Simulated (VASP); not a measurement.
# RaS in VASP: notebook, part 2 of 2

VASP 6.6.1. Earlier steps stand in the parts before.

### Step 4. Single point, r2SCAN (atom 2 (S) moved 0.12 Å along y)

POSCAR reads:

```
RaS
1.0
    3.9407398938      0.0000000000      0.0000000000
    0.0000000000      3.9407398938      0.0000000000
    0.0000000000      0.0000000000      3.9407398938
Ra S
1 1
Direct
    0.0000000000      0.0000000000      0.0000000000
    0.5000000000      0.5304511344      0.5000000000
```

INCAR.step1 reads:

```
SYSTEM = RaS
ALGO = Normal
EDIFF = 1E-4
ENCUT = 520
GGA = PE
ISMEAR = 0
LASPH = .True.
LCHARG = .False.
LREAL = .False.
LWAVE = .True.
NBANDS = 15
NELM = 60
PREC = Accurate
SIGMA = 0.05
```

INCAR.step2 reads:

```
SYSTEM = RaS
ALGO = Normal
EDIFF = 1E-6
ENCUT = 520
ISIF = 2
ISMEAR = 0
ISTART = 1
LASPH = .True.
LCHARG = .True.
LELF = .True.
LMIXTAU = .True.
LREAL = .False.
LVHAR = .True.
LWAVE = .False.
METAGGA = R2SCAN
NBANDS = 15
NELM = 60
PREC = Accurate
SIGMA = 0.05
```

KPOINTS reads:

```
k-points
0
Gamma
  6 6 6
  0 0 0
```

Potentials or basis: VASP PAW PBE potentials, release 64 (Ra_sv, S).

Launch:

```console
> cat potpaw_PBE.64/Ra_sv/POTCAR potpaw_PBE.64/S/POTCAR > POTCAR
> cp INCAR.step1 INCAR
> mpirun -np 1 vasp_std > vasp.out
> cp INCAR.step2 INCAR
> mpirun -np 1 vasp_std > vasp.out
```

OUTCAR:

```text
SYSTEM = RaS
   EDIFF = 1E-6
   ENCUT = 520
   ISIF = 2
   ISMEAR = 0
   ISTART = 1
   LASPH = .True.
   LREAL = .False.
   METAGGA = R2SCAN
   NELM = 60
   PREC = Accurate

 ion  position               nearest neighbor table
   1  0.000  0.000  0.000-
   2  0.500  0.530  0.500-

  LATTYP: Found a simple cubic cell.
 ALAT       =     3.9407398938

  Lattice vectors:

 A1 = (   3.9407398938,   0.0000000000,   0.0000000000)
 A2 = (   0.0000000000,   3.9407398938,   0.0000000000)
 A3 = (   0.0000000000,   0.0000000000,   3.9407398938)

Analysis of symmetry for initial positions (statically):
=====================================================================
 Subroutine PRICEL returns:
 Original cell was already a primitive cell.

 Routine SETGRP: Setting up the symmetry group for a
 simple cubic supercell.

 Subroutine GETGRP returns: Found  8 space group operations
 (whereof  8 operations were pure point group operations)
 out of a pool of 48 trial point group operations.

The static configuration has the point symmetry C_4v.

Analysis of symmetry for dynamics (positions and initial velocities):
=====================================================================
 Subroutine PRICEL returns:
 Original cell was already a primitive cell.

 Routine SETGRP: Setting up the symmetry group for a
 simple cubic supercell.

 Subroutine GETGRP returns: Found  8 space group operations
 (whereof  8 operations were pure point group operations)
 out of a pool of 48 trial point group operations.

The dynamic configuration has the point symmetry C_4v.

 Subroutine INISYM returns: Found  8 space group operations
 (whereof  8 operations are pure point group operations),
 and found     1 'primitive' translations

----------------------------------------------------------------------------------------

                                     Primitive cell

  volume of cell :      61.1974

  direct lattice vectors                    reciprocal lattice vectors
     3.940739894  0.000000000  0.000000000     0.253759453  0.000000000  0.000000000
     0.000000000  3.940739894  0.000000000     0.000000000  0.253759453  0.000000000
     0.000000000  0.000000000  3.940739894     0.000000000  0.000000000  0.253759453

  length of vectors
     3.940739894  3.940739894  3.940739894     0.253759453  0.253759453  0.253759453

  position of ions in fractional coordinates (direct lattice)
     0.000000000  0.000000000  0.000000000
     0.500000000  0.530451134  0.500000000

  ion indices of the primitive-cell ions
   primitive index   ion index
                 1           1
                 2           2

----------------------------------------------------------------------------------------

 KPOINTS: k-points

Automatic generation of k-mesh.
 Grid dimensions read from file:
 generate k-points for:    6    6    6

 Generating k-lattice:

  Cartesian coordinates                     Fractional coordinates (reciprocal lattice)
     0.042293242  0.000000000  0.000000000     0.166666667  0.000000000  0.000000000
     0.000000000  0.042293242  0.000000000     0.000000000  0.166666667  0.000000000
     0.000000000  0.000000000  0.042293242     0.000000000  0.000000000  0.166666667

  Length of vectors
     0.042293242  0.042293242  0.042293242
[... 37 lines left out ...]
   number of dos      NEDOS =    301   number of ions     NIONS =      2
   total plane-waves  NPLWV =  27000
   dimension x,y,z NGX =    30 NGY =   30 NGZ =   30
   dimension x,y,z NGXF=    60 NGYF=   60 NGZF=   60
   ions per type =               1   1
   NGX,Y,Z   is equivalent  to a cutoff of  12.66, 12.66, 12.66 a.u.
   NGXF,Y,Z  is equivalent  to a cutoff of  25.31, 25.31, 25.31 a.u.
 SYSTEM =  RaS
   PREC   = accura    normal or accurate (medium, high low for compatibility)
   ISTART =      1    job   : 0-new  1-cont  2-samecut
   ICHARG =      0    charge: 1-file 2-atom 10-const
   ISPIN  =      1    spin polarized calculation?
   LNONCOLLINEAR =      F non collinear calculations
   LSORBIT =      F    spin-orbit coupling
   LASPH  =      T    aspherical Exc in radial PAW
   ENCUT  =  520.0 eV  38.22 Ry    6.18 a.u.   7.33  7.33  7.33*2*pi/ulx,y,z
   NELM   =     60;   NELMIN=  2; NELMDL=  0     # of ELM steps
   EDIFF  = 0.1E-05   stopping-criterion for ELM
   LREAL  =      F    real-space projection
   EDIFFG = 0.1E-04   stopping-criterion for IOM
   NSW    =      0    number of steps for IOM
   IBRION =     -1    ionic relax: 0-MD 1-quasi-New 2-CG
   NFREE  =      0    steps in history (QN), initial steepest desc. (CG)
   ISIF   =      2    stress and relaxation
   ISYM   =      2    0-nonsym 1-usesym 2-fastsym
   POTIM  = 0.5000    time-step for ionic-motion
   TEBEG  =    0.0;   TEEND  =   0.0 temperature during run
   PSTRESS=    0.0 pullay stress
   NELECT =      16.0000    total number of electrons
   NUPDOWN=      -1.0000    fix difference up-down
   EMIN   =  10.00;   EMAX   =-10.00  energy-range for DOS
   EFERMI =   0.00;   METHOD = LEGACY
   ISMEAR =     0;   SIGMA  =   0.05  broadening in eV -4-tet -1-fermi 0-gaus
   EFERMI_NEDOS =   21; number of points for ismear=-14 and -15
   IALGO  =     38    algorithm
   IMIX   =      4    mixing-type and parameters
     AMIX     =   0.40;   BMIX     =  1.00
     AMIX_MAG =   1.60;   BMIX_MAG =  1.00
  volume/ion in A,a.u.               =      30.60       206.49
  Fermi-wavevector in a.u.,A,eV,Ry     =   1.046816  1.978196 14.909590  1.095824
  Thomas-Fermi vector in A             =   2.181670
   LORBIT       =      0    0 simple, 1 ext, 2 COOP (PROOUT), +10 PAW based schemes
   METAGGA = R2SCAN    functional components
   LHFCALC =     F    Hartree Fock is set to
   AEXX    =    0.0000 exact exchange contribution
   IVDW    =     0    specifies the selected vdW correction
   LEPSILON=     F    determine dielectric tensor
   LRPA    =     F    only Hartree local field effects (RPA)
 non-spin polarized calculation
 Gauss-broadening in eV      SIGMA  =   0.05
  energy-cutoff  :      520.00
  volume of cell :       61.20
 maximum number of plane-waves:      1664
 NGX is ok and might be reduce to    30
   NGX = 15   NGY = 15   NGZ = 15

 number of electron      16.0000001 magnetization

 Free energy of the ion-electron system (eV)
  ---------------------------------------------------
  ext. energy  EPLUGINS =         0.00000000
  ---------------------------------------------------
  free energy    TOTEN  =       -76.67954075 eV

  energy without entropy =      -76.67954075  energy(sigma->0) =      -76.67954075

 E-fermi :   3.9805     XC(G=0):  -9.9361

 val. band max:        3.6710238216   @ k =   0.0000   0.0000   0.0000
 cond. band min:       6.0034237494   @ k =   0.0000   0.0000   0.0000
 fundamental gap:      2.3323999278
 Fermi energy:         3.9804635075

 k-point     1 :       0.0000    0.0000    0.0000
  band No.  band energies     occupation
      1     -25.9277      2.00000
      2      -7.6364      2.00000
      3      -6.8595      2.00000
      4      -6.8595      2.00000
      5      -6.8318      2.00000
      6       3.6199      2.00000
      7       3.6710      2.00000
      8       3.6710      2.00000
      9       6.0034      0.00000
     10       6.0917      0.00000
     11       7.4985      0.00000
     12      11.8461      0.00000
     13      11.8733      0.00000
     14      11.8733      0.00000
[... 401 lines left out ...]
      2      -8.4913      2.00000
      3      -7.1774      2.00000
      4      -7.0000      2.00000
      5      -6.0982      2.00000
      6       1.9650      2.00000
      7       2.6764      2.00000
      8       3.2228      2.00000
      9       7.8753      0.00000
     10       8.9026      0.00000
     11       9.6663      0.00000
     12      10.4715      0.00000
     13      10.5996      0.00000
     14      11.4410      0.00000
     15      12.7793      0.00000

 [... further k-points ...]

------------------------ aborting loop because EDIFF is reached ----------------------------------------

  FORCE on cell =-STRESS in cart. coord.  units (eV):
  Direction    XX          YY          ZZ          XY          YZ          ZX
  --------------------------------------------------------------------------------------
  -------------------------------------------------------------------------------------
  Total        0.0618028      0.0606541      0.0618028      0.0000000      0.0000000     -0.0000000
  in kB        1.6180253      1.5879525      1.6180253      0.0000000      0.0000000     -0.0000000
  external PRESSURE =       1.6080010 kB  Pullay stress =       0.0000000 kB

 VOLUME and BASIS-vectors are now :
 -----------------------------------------------------------------------------
  energy-cutoff  :      520.00
  volume of cell :       61.20
      direct lattice vectors                 reciprocal lattice vectors
     3.940739894  0.000000000  0.000000000     0.253759453  0.000000000  0.000000000
     0.000000000  3.940739894  0.000000000     0.000000000  0.253759453  0.000000000
     0.000000000  0.000000000  3.940739894     0.000000000  0.000000000  0.253759453

 POSITION                                       TOTAL-FORCE (eV/Angst)
 -----------------------------------------------------------------------------------
      0.00000      0.00000      0.00000         0.000000      0.148607      0.000000
      1.97037      2.09037      1.97037        -0.000000     -0.148607     -0.000000
 -----------------------------------------------------------------------------------
    total drift:                                0.000000     -0.000575      0.000001

  FREE ENERGIE OF THE ION-ELECTRON SYSTEM (eV)
  ---------------------------------------------------
  free  energy   TOTEN  =       -76.6795407492 eV

  energy  without entropy=      -76.6795407492  energy(sigma->0) =      -76.67954075
```

It took 97 s on 1 thread of Intel Xeon Platinum 8488C (Sapphire Rapids), shared host; peak memory 0.2 GiB.

Results:

| Quantity | Value |
| --- | --- |
| Free energy | -76.6795 eV |
| Pressure | 0.2 GPa |
| Largest force | 0.149 eV/Å |
| Band gap on the k mesh | 2.33 eV |

Forces on the atoms (eV/Å):
```
Ra   0.000  0.149  0.000
S    0.000 -0.149  0.000
```

Levels at points of the mesh, in eV from the valence-band top:
| k point | band 6 | band 7 | band 8 | band 9 | band 10 | band 11 |
| --- | --- | --- | --- | --- | --- | --- |
| (0.00, 0.00, 0.00) | -0.05 | 0.00 | 0.00 | 2.33 | 2.42 | 3.83 |
| (0.50, 0.00, 0.00) | -2.70 | -0.57 | -0.54 | 3.48 | 5.90 | 6.81 |
| (0.00, 0.50, 0.00) | -2.70 | -0.56 | -0.56 | 3.48 | 5.96 | 6.86 |
| (0.50, 0.50, 0.00) | -1.01 | -1.00 | -0.08 | 2.90 | 4.26 | 5.55 |
| (0.50, 0.00, 0.50) | -0.99 | -0.99 | -0.07 | 2.88 | 4.29 | 5.56 |
| (0.50, 0.50, 0.50) | -2.44 | -2.44 | -2.44 | 8.27 | 8.27 | 8.55 |

Caveat: the cell differs from its parent crystal (atom 2 (S) moved 0.12 Å along y); the PAW data sets were made with another functional, which shifts forces and pressure a little; spin-orbit coupling is left out, which moves the levels of the heavy elements.

### Step 5. The runs side by side

```tsv
level	cell	gap on the mesh (eV)	pressure (GPa)
r2SCAN	a = 3.941 Å, 2 atoms, atomic positions A	2.33	0.0
PBE	a = 4.240 Å, 2 atoms, atomic positions A	1.76	-5.7
r2SCAN	a = 3.941 Å, 2 atoms, atomic positions B	2.33	0.2
```

Alike in all rows: task single point; potentials or basis VASP PAW PBE potentials, release 64 (Ra_sv, S); no spin polarisation; k mesh 6 × 6 × 6; cutoff (eV) 520; smearing gaussian 0.05 eV.

Caveats: spin-orbit coupling is left out, which moves the levels of the heavy elements; the PAW data sets were made with another functional, which shifts forces and pressure a little (at least some runs); the cell stands under tension (at least some runs).

Absolute energies hang on the potentials; compare differences alone.
